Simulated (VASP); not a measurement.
Na3AlO3:

```
Na Al O
1.0
     2.96107    1.70958    3.33538
    -2.96107    1.70958    3.33538
     0.00000   -3.41915    3.33538
Na Al O
3 1 3
Cartesian
  0.0000 1.7096 3.3354
  -1.4805 -0.8548 3.3354
  1.4805 -0.8548 3.3354
  0.0000 0.0000 5.0031
  0.0000 0.0000 0.0000
  0.0000 0.0000 6.5080
  0.0000 0.0000 3.4982
```

The cell was generated, and may not be a known phase.

| Quantity | Value |
| --- | --- |
| Program | VASP 6.6.1 |
| Task | relaxation of cell and atoms |
| Functional | PBE |
| Potentials or basis | VASP PAW PBE potentials, release 64 (Na_pv, Al, O) |
| Cutoff | 600 eV |
| k mesh | 3 × 3 × 3 |
| Occupations | gaussian, width 0.15 eV |
| Spin | no spin polarisation |

At the start: pressure 58.5 GPa; volume 14.47 Å³/atom.

Where does the relaxation end?

Over 17 steps the energy falls by 1395.5 meV/atom and the volume is 26.93 Å³/atom (+86.1 %); space group R-3m (No. 166, to 0.1 Å) before and after.

The path:
```tsv
step	energy change (eV)	largest force (eV/Å)	pressure (GPa)	volume (Å³)
1	0.0000	3.5762	58.49	101.31
2	-6.9644	3.9331	-4.80	200.14
3	-7.7069	3.8935	3.13	159.77
4	-7.7256	3.9815	1.04	167.38
5	-9.0617	0.7004	-0.12	181.91
6	-9.0618	0.7703	-0.15	181.75
7	-9.1621	0.3081	0.50	181.57
8	-9.3034	1.5850	2.73	180.72
9	-9.3266	1.5311	2.67	180.98
10	-9.3920	1.3783	2.52	181.73
11	-9.5058	1.1089	2.20	183.13
12	-9.6690	0.6925	1.55	185.55
13	-9.7567	0.3420	-0.05	188.94
14	-9.7637	0.4129	0.35	188.42
15	-9.7634	0.3987	0.27	188.53
16	-9.7672	0.1908	0.19	188.51
17	-9.7685	0.0238	0.10	188.49
```

Final structure:
```cif
data_structure
_symmetry_space_group_name_H-M 'P 1'
_symmetry_Int_Tables_number 1
_cell_length_a 6.0892
_cell_length_b 6.0892
_cell_length_c 6.0892
_cell_angle_alpha 68.568
_cell_angle_beta 68.568
_cell_angle_gamma 68.568
_cell_volume 188.49
loop_
_atom_site_label
_atom_site_type_symbol
_atom_site_fract_x
_atom_site_fract_y
_atom_site_fract_z
_atom_site_occupancy
Na1 Na 0.50000 0.50000 0.00000 1
Na2 Na 0.00000 0.50000 0.50000 1
Na3 Na 0.50000 0.00000 0.50000 1
Al1 Al 0.50000 0.50000 0.50000 1
O1 O 0.00000 0.00000 0.00000 1
O2 O 0.61811 0.61811 0.61811 1
O3 O 0.38189 0.38189 0.38189 1
```

Caveat: the k points lie up to 0.38 Å⁻¹ apart in the final cell; the volume moved by over 15 % at a fixed basis, so the end points are rough.

The PBE cell relaxation behind this (7 atoms in its input) needed 8.6 min on one MPI rank of Intel Xeon 8481C. Launch command: `mpirun -np 1 vasp_std > vasp.out`. The host was shared with other jobs.
